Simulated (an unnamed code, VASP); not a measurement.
## Two plane-wave programs on La3N

```
La N
1.0
     5.08639    0.00000    0.00000
    -2.54319    4.40494    0.00000
     0.00000    0.00000    4.91825
La N
3 1
Direct
  0.33333 0.66667 0.50000
  0.66667 0.33333 0.50000
  0.00000 0.00000 0.00000
  0.00000 0.00000 0.50000
```

Alike in both runs: functional PBE; k mesh 12 × 12 × 10; occupations gaussian, width 0.1 eV; no spin polarisation.

The unnamed code relaxed the structure, and its values are those at the end. VASP's run is a single point on that final structure, the one shown.

|  | VASP | unnamed code |
| --- | --- | --- |
| version | VASP 6.6.1 | unnamed code |
| potentials or method | VASP PAW PBE potentials, release 64 (La, N) | scalar-relativistic, plane waves, PAW |
| plane-wave cutoff (eV) | 520 | 420 |
| valence electrons in the cell | 38 | 38 |

|  | VASP | unnamed code | unnamed code less VASP |
| --- | --- | --- | --- |
| gap on the k mesh at the Fermi level (eV) | none | none | - |
| pressure (GPa) | -0.1 | 0.0 | +0.08 |

A gap of «none» marks a metal or a gap that the smearing closes.

Spin-orbit coupling is off throughout.

Run times:

|  | unnamed code | VASP |
| --- | --- | --- |
| wall time | 86 s | not given |
| run on | 1 thread | 1 core |
| processor | Arm Neoverse V2 | Intel Xeon 8259CL |
| launch command | `dft run input.yaml --threads 1 --pin off --max-ram 2560MiB --backend cpu --events-out ev --progress --plain --runs-dir out` | `mpirun -np 1 vasp_std > vasp.out` |

Each run was timed once on a shared host, so it is rough. The unnamed code's time covers its whole relaxation, of 5 steps. The unnamed code was a development build.
